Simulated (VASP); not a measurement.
# Sm3O (P6/mmm) in VASP: notebook

The runs below take Sm3O through single point, with PBE.

Everything below comes from runs of VASP 6.6.1. Logs are shortened: lines on timing, memory, paths and dates and some standing lists are left out, and cuts for length are marked.

## Step 1: The cell of the first run

The structure is hexagonal, space group P6/mmm (No. 191). Conventional cell: a = 5.872 Å, b = 5.872 Å, c = 3.485 Å, α = 90.00°, β = 90.00°, γ = 120.00°. Sm (site symmetry mmm) has 2 O at 2.94 Å and 6 Sm at 2.94 to 3.49 Å within 3.9 Å. O (site symmetry 6/mmm) has 6 Sm at 2.94 Å and 2 O at 3.49 Å within 3.9 Å.

The cell was built from a structure type or drawn by symmetry, and may not be a known phase.

## Step 2: Single point, PBE

Contents of INCAR:

```
PREC = Accurate ; ENCUT = 600
EDIFF = 1E-6 ; ISMEAR = 0
SIGMA = 0.1 ; LREAL = F
LASPH = T ; NELM = 200
ALGO = Normal ; ISIF = 2
LWAVE = F ; LCHARG = F
GGA = PE ; NBANDS = 28
GGA_COMPAT = F ; LMAXMIX = 6
```

Contents of KPOINTS:

```
regular mesh
0
Gamma
  3 3 6
```

Contents of POSCAR:

```
Sm3O
1.0
    5.8718325657      0.0000000000      0.0000000000
   -2.9359162828      5.0851561687      0.0000000000
    0.0000000000      0.0000000000      3.4854854520
Sm O
3 1
Direct
    0.5000000000      0.0000000000      0.0000000000
    0.0000000000      0.5000000000      0.0000000000
    0.5000000000      0.5000000000      0.0000000000
    0.0000000000      0.0000000000      0.0000000000
```

Potentials or basis: VASP PAW PBE potentials, release 64 (Sm_3, O), 4f in core.

Run with:

```console
$ cat potpaw_PBE.64/Sm_3/POTCAR potpaw_PBE.64/O/POTCAR > POTCAR
$ mpirun -np 1 vasp_std > vasp.out
```

OUTCAR:

```text
PREC = Accurate
   ENCUT = 600
   EDIFF = 1E-6
   ISMEAR = 0
   LREAL = F
   LASPH = T
   NELM = 200
   ISIF = 2
   GGA = PE

 ion  position               nearest neighbor table
   1  0.500  0.000  0.000-   3 2.94   3 2.94   2 2.94   2 2.94
   2  0.000  0.500  0.000-   3 2.94   3 2.94   1 2.94   1 2.94
   3  0.500  0.500  0.000-   2 2.94   2 2.94   1 2.94   1 2.94
   4  0.000  0.000  0.000-

  LATTYP: Found a hexagonal cell.
 ALAT       =     5.8718325657
 C/A-ratio  =     0.5935941485

  Lattice vectors:

 A1 = (   5.8718325657,   0.0000000000,   0.0000000000)
 A2 = (  -2.9359162828,   5.0851561687,   0.0000000000)
 A3 = (   0.0000000000,   0.0000000000,   3.4854854520)

Analysis of symmetry for initial positions (statically):
=====================================================================
 Subroutine PRICEL returns:
 Original cell was already a primitive cell.

 Routine SETGRP: Setting up the symmetry group for a
 hexagonal supercell.

 Subroutine GETGRP returns: Found 24 space group operations
 (whereof 24 operations were pure point group operations)
 out of a pool of 24 trial point group operations.

The static configuration has the point symmetry D_6h.

Analysis of symmetry for dynamics (positions and initial velocities):
=====================================================================
 Subroutine PRICEL returns:
 Original cell was already a primitive cell.

 Routine SETGRP: Setting up the symmetry group for a
 hexagonal supercell.

 Subroutine GETGRP returns: Found 24 space group operations
 (whereof 24 operations were pure point group operations)
 out of a pool of 24 trial point group operations.

The dynamic configuration has the point symmetry D_6h.

 Subroutine INISYM returns: Found 24 space group operations
 (whereof 24 operations are pure point group operations),
 and found     1 'primitive' translations

----------------------------------------------------------------------------------------

                                     Primitive cell

  volume of cell :     104.0738

  direct lattice vectors                    reciprocal lattice vectors
     5.871832566  0.000000000  0.000000000     0.170304584  0.098325397  0.000000000
    -2.935916283  5.085156169  0.000000000     0.000000000  0.196650794  0.000000000
     0.000000000  0.000000000  3.485485452     0.000000000  0.000000000  0.286904081

  length of vectors
     5.871832566  5.871832566  3.485485452     0.196650794  0.196650794  0.286904081

  position of ions in fractional coordinates (direct lattice)
     0.500000000  0.000000000  0.000000000
     1.000000000  0.500000000  0.000000000
     0.500000000  0.500000000  0.000000000
     0.000000000  0.000000000  0.000000000

  ion indices of the primitive-cell ions
   primitive index   ion index
                 1           1
                 2           2
                 3           3
                 4           4

----------------------------------------------------------------------------------------

 KPOINTS: regular mesh

Automatic generation of k-mesh.
 Grid dimensions read from file:
 generate k-points for:    3    3    6

 Generating k-lattice:

  Cartesian coordinates                     Fractional coordinates (reciprocal lattice)
     0.056768195  0.032775132  0.000000000     0.333333333 -0.000000000  0.000000000
     0.000000000  0.065550265  0.000000000     0.000000000  0.333333333  0.000000000
     0.000000000  0.000000000  0.047817347     0.000000000  0.000000000  0.166666667

  Length of vectors
     0.065550265  0.065550265  0.047817347

  Shift w.r.t. Gamma in fractional coordinates (k-lattice)
     0.000000000  0.000000000  0.000000000

 Subroutine IBZKPT returns following result:
 ===========================================

 Found     12 irreducible k-points:

 Following reciprocal coordinates:
            Coordinates               Weight
  0.000000  0.000000  0.000000      1.000000
  0.333333  0.000000  0.000000      6.000000
  0.333333  0.333333  0.000000      2.000000
  0.000000  0.000000  0.166667      2.000000
  0.333333  0.000000  0.166667     12.000000
  0.333333  0.333333  0.166667      4.000000
  0.000000  0.000000  0.333333      2.000000
  0.333333  0.000000  0.333333     12.000000
  0.333333  0.333333  0.333333      4.000000
  0.000000  0.000000  0.500000      1.000000
  0.333333  0.000000  0.500000      6.000000
  0.333333  0.333333  0.500000      2.000000
   k-points           NKPTS =     12   k-points in BZ     NKDIM =     12   number of bands    NBANDS=     28
   number of dos      NEDOS =    301   number of ions     NIONS =      4
   total plane-waves  NPLWV =  64512
   dimension x,y,z NGX =    48 NGY =   48 NGZ =   28
   dimension x,y,z NGXF=    96 NGYF=   96 NGZF=   56
   ions per type =               3   1
   NGX,Y,Z   is equivalent  to a cutoff of  13.59, 13.59, 13.36 a.u.
   NGXF,Y,Z  is equivalent  to a cutoff of  27.18, 27.18, 26.71 a.u.
 SYSTEM =  unknown system
   PREC   = accura    normal or accurate (medium, high low for compatibility)
   ISTART =      0    job   : 0-new  1-cont  2-samecut
   ICHARG =      2    charge: 1-file 2-atom 10-const
   ISPIN  =      1    spin polarized calculation?
   LNONCOLLINEAR =      F non collinear calculations
   LSORBIT =      F    spin-orbit coupling
   LASPH  =      T    aspherical Exc in radial PAW
   ENCUT  =  600.0 eV  44.10 Ry    6.64 a.u.  11.73 11.73  6.96*2*pi/ulx,y,z
   NELM   =    200;   NELMIN=  2; NELMDL= -5     # of ELM steps
   EDIFF  = 0.1E-05   stopping-criterion for ELM
   LREAL  =      F    real-space projection
   EDIFFG = 0.1E-04   stopping-criterion for IOM
   NSW    =      0    number of steps for IOM
   IBRION =     -1    ionic relax: 0-MD 1-quasi-New 2-CG
   NFREE  =      0    steps in history (QN), initial steepest desc. (CG)
   ISIF   =      2    stress and relaxation
   ISYM   =      2    0-nonsym 1-usesym 2-fastsym
   POTIM  = 0.5000    time-step for ionic-motion
   TEBEG  =    0.0;   TEEND  =   0.0 temperature during run
   PSTRESS=    0.0 pullay stress
   NELECT =      39.0000    total number of electrons
   NUPDOWN=      -1.0000    fix difference up-down
   EMIN   =  10.00;   EMAX   =-10.00  energy-range for DOS
   EFERMI =   0.00;   METHOD = LEGACY
   ISMEAR =     0;   SIGMA  =   0.10  broadening in eV -4-tet -1-fermi 0-gaus
   EFERMI_NEDOS =   21; number of points for ismear=-14 and -15
   IALGO  =     38    algorithm
   IMIX   =      4    mixing-type and parameters
     AMIX     =   0.40;   BMIX     =  1.00
     AMIX_MAG =   1.60;   BMIX_MAG =  1.00
  volume/ion in A,a.u.               =      26.02       175.58
  Fermi-wavevector in a.u.,A,eV,Ry     =   1.180273  2.230393 18.953532  1.393045
  Thomas-Fermi vector in A             =   2.316569
   LORBIT       =      0    0 simple, 1 ext, 2 COOP (PROOUT), +10 PAW based schemes
   GGA     = PE    functional components
   LHFCALC =     F    Hartree Fock is set to
   AEXX    =    0.0000 exact exchange contribution
   IVDW    =     0    specifies the selected vdW correction
   LEPSILON=     F    determine dielectric tensor
   LRPA    =     F    only Hartree local field effects (RPA)
 non-spin polarized calculation
 Gauss-broadening in eV      SIGMA  =   0.10
  energy-cutoff  :      600.00
  volume of cell :      104.07
 maximum number of plane-waves:      3498
 NGX is ok and might be reduce to    48
   NGX = 23   NGY = 23   NGZ = 13

 number of electron      38.9999998 magnetization

 Free energy of the ion-electron system (eV)
  ---------------------------------------------------
  ext. energy  EPLUGINS =         0.00000000
  ---------------------------------------------------
  free energy    TOTEN  =       -18.35170846 eV

  energy without entropy =      -18.32931118  energy(sigma->0) =      -18.34050982

 E-fermi :   3.2014     XC(G=0):  -9.8668

 val. band max:        3.1540945327   @ k =   0.3333   0.0000   0.1667
 cond. band min:       3.2681187734   @ k =   0.3333   0.0000   0.0000
 fundamental gap:      0.1140242407
 Fermi energy:         3.2013619302

 k-point     1 :       0.0000    0.0000    0.0000
  band No.  band energies     occupation
      1     -38.4830      2.00000
      2     -37.9945      2.00000
      3     -37.9945      2.00000
      4     -19.6794      2.00000
      5     -18.5392      2.00000
      6     -18.5392      2.00000
[... 20 lines left out ...]
     27       6.4746      0.00000
     28       8.0655      0.00000

 k-point     2 :       0.3333    0.0000    0.0000
  band No.  band energies     occupation
      1     -38.3842      2.00000
      2     -38.1028      2.00000
      3     -37.9951      2.00000
      4     -19.2140      2.00000
      5     -18.4129      2.00000
      6     -18.1373      2.00000
[... 20 lines left out ...]
     27       6.1763      0.00000
     28       7.2895      0.00000

 k-point     3 :       0.3333    0.3333    0.0000
  band No.  band energies     occupation
      1     -38.2457      2.00000
      2     -38.2457      2.00000
      3     -37.9958      2.00000
      4     -18.5371      2.00000
      5     -18.5371      2.00000
      6     -18.2470      2.00000
[... 20 lines left out ...]
     27       5.9568      0.00000
     28       6.2734      0.00000

 k-point     4 :       0.0000    0.0000    0.1667
  band No.  band energies     occupation
      1     -38.4700      2.00000
      2     -37.9828      2.00000
      3     -37.9828      2.00000
      4     -19.6538      2.00000
      5     -18.5179      2.00000
      6     -18.5179      2.00000
[... 20 lines left out ...]
     27       8.1429      0.00000
     28       8.1429      0.00000

 k-point     5 :       0.3333    0.0000    0.1667
  band No.  band energies     occupation
      1     -38.3715      2.00000
      2     -38.0909      2.00000
      3     -37.9835      2.00000
      4     -19.1900      2.00000
      5     -18.3916      2.00000
      6     -18.1177      2.00000
[... 20 lines left out ...]
     27       6.4030      0.00000
     28       7.0653      0.00000

 k-point     6 :       0.3333    0.3333    0.1667
  band No.  band energies     occupation
      1     -38.2334      2.00000
      2     -38.2334      2.00000
      3     -37.9842      2.00000
      4     -18.5158      2.00000
      5     -18.5158      2.00000
      6     -18.2256      2.00000
[... 20 lines left out ...]
     27       6.1311      0.00000
     28       6.8699      0.00000

 k-point     7 :       0.0000    0.0000    0.3333
  band No.  band energies     occupation
      1     -38.4441      2.00000
      2     -37.9594      2.00000
      3     -37.9594      2.00000
      4     -19.6019      2.00000
      5     -18.4749      2.00000
      6     -18.4749      2.00000
[... 20 lines left out ...]
     27       7.7200      0.00000
     28       8.3105      0.00000

 k-point     8 :       0.3333    0.0000    0.3333
  band No.  band energies     occupation
      1     -38.3460      2.00000
      2     -38.0669      2.00000
      3     -37.9600      2.00000
      4     -19.1412      2.00000
      5     -18.3483      2.00000
      6     -18.0781      2.00000
[... 20 lines left out ...]
     27       6.7093      0.00000
     28       7.1511      0.00000

 k-point     9 :       0.3333    0.3333    0.3333
  band No.  band energies     occupation
      1     -38.2086      2.00000
      2     -38.2086      2.00000
      3     -37.9607      2.00000
      4     -18.4725      2.00000
      5     -18.4725      2.00000
      6     -18.1822      2.00000
[... 20 lines left out ...]
     27       6.9574      0.00000
     28       7.0103      0.00000

 k-point    10 :       0.0000    0.0000    0.5000
  band No.  band energies     occupation
      1     -38.4310      2.00000
      2     -37.9477      2.00000
      3     -37.9477      2.00000
      4     -19.5756      2.00000
      5     -18.4532      2.00000
      6     -18.4532      2.00000
[... 20 lines left out ...]
     27       8.1896      0.00000
     28       8.3855      0.00000

 k-point    11 :       0.3333    0.0000    0.5000
  band No.  band energies     occupation
      1     -38.3332      2.00000
      2     -38.0548      2.00000
      3     -37.9483      2.00000
      4     -19.1165      2.00000
      5     -18.3262      2.00000
      6     -18.1039      2.00000
[... 20 lines left out ...]
     27       7.4536      0.00000
     28       8.0084      0.00000

 k-point    12 :       0.3333    0.3333    0.5000
  band No.  band energies     occupation
      1     -38.1961      2.00000
      2     -38.1961      2.00000
      3     -37.9489      2.00000
      4     -18.4503      2.00000
      5     -18.4503      2.00000
      6     -18.1599      2.00000
[... 20 lines left out ...]
     27       6.6037      0.00000
     28       7.5780      0.00000

------------------------ aborting loop because EDIFF is reached ----------------------------------------

  FORCE on cell =-STRESS in cart. coord.  units (eV):
  Direction    XX          YY          ZZ          XY          YZ          ZX
  --------------------------------------------------------------------------------------
  -------------------------------------------------------------------------------------
  Total        0.2770168      0.2770168     -0.1190479      0.0000000      0.0000000      0.0000000
  in kB        4.2645718      4.2645718     -1.8326991      0.0000000      0.0000000      0.0000000
  external PRESSURE =       2.2321482 kB  Pullay stress =       0.0000000 kB

 VOLUME and BASIS-vectors are now :
 -----------------------------------------------------------------------------
  energy-cutoff  :      600.00
  volume of cell :      104.07
      direct lattice vectors                 reciprocal lattice vectors
     5.871832566  0.000000000  0.000000000     0.170304584  0.098325397  0.000000000
    -2.935916283  5.085156169  0.000000000     0.000000000  0.196650794  0.000000000
     0.000000000  0.000000000  3.485485452     0.000000000  0.000000000  0.286904081

 POSITION                                       TOTAL-FORCE (eV/Angst)
 -----------------------------------------------------------------------------------
      2.93592      0.00000      0.00000        -0.000000      0.000000      0.000000
     -1.46796      2.54258      0.00000        -0.000000      0.000000      0.000000
      1.46796      2.54258      0.00000         0.000000      0.000000      0.000000
      0.00000      0.00000      0.00000        -0.000000      0.000000      0.000000
 -----------------------------------------------------------------------------------
    total drift:                               -0.000000      0.000000      0.000000

  FREE ENERGIE OF THE ION-ELECTRON SYSTEM (eV)
  ---------------------------------------------------
  free  energy   TOTEN  =       -18.3517084556 eV

  energy  without entropy=      -18.3293111819  energy(sigma->0) =      -18.34050982
```

It took 36 s on 1 thread of Intel Xeon Platinum 8375C at 2.90GHz (Ice Lake), shared host; peak memory 0.24 GiB.

Results:

| Quantity | Value |
| --- | --- |
| Free energy | -18.3517 eV |
| Pressure | 0.2 GPa |
| Band gap on the k mesh | zero (an odd number of electrons rules out a gap without spin polarisation) |

Caveat: the k points lie up to 0.41 Å⁻¹ apart, too coarse for converged energies and pressures of a metal; spin-orbit coupling is left out, which moves the levels of the heavy elements; the 4f electrons are frozen in the core, so they carry no moment and show no levels; an odd number of electrons without spin polarisation forces a metal; a magnetic or distorted state may lie lower; the run has no spin polarisation. Spin polarisation is off, so any magnetic state and its effect on volume and gap are missing.

(Continued in part 2 of 2.)
